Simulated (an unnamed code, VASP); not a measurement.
Two plane-wave programs on InSb

```
CELL_PARAMETERS angstrom
6.09922 0.00000 0.00000
0.00000 6.12244 0.00000
0.00000 0.00000 3.27287
ATOMIC_POSITIONS crystal
In 0.00000 0.00000 0.07430
In 0.50000 0.50000 0.92570
Sb 0.00000 0.50000 0.27038
Sb 0.50000 0.00000 0.72962
```

Alike in both runs: task single point; functional PBEsol; k mesh 8 × 8 × 14; occupations gaussian, width 0.1 eV; no spin polarisation.

|  | VASP | unnamed code |
| --- | --- | --- |
| version | VASP 6.6.1 | unnamed code |
| potentials or method | VASP PAW PBE potentials, release 64 (In_d, Sb) | scalar-relativistic, plane waves, PAW |
| plane-wave cutoff (eV) | 500 | 420 |
| valence electrons in the cell | 36 | 56 |

|  | VASP | unnamed code | unnamed code less VASP |
| --- | --- | --- | --- |
| gap on the k mesh at the Fermi level (eV) | none | none | - |
| pressure (GPa) | -5.3 | -5.3 | +0.02 |
| traceless stress, the component that is largest in VASP (GPa) | -0.82 | -0.82 | -0.003 |
| rms of the force components (eV/Å) | 0.060 | 0.060 | +0.0004 |

VASP's potentials were made for PBE, not for PBEsol. Atom by atom the forces differ by 0.000 eV/Å (rms over components). A gap of «none» marks a metal or a gap that the smearing closes. The functional is the same, so the differences come from potentials, cutoffs and numerics. VASP's potentials hold 36 valence electrons a cell and the unnamed code's 56, so a difference there can come from the potentials and not from the codes.

Spin-orbit coupling is off throughout.
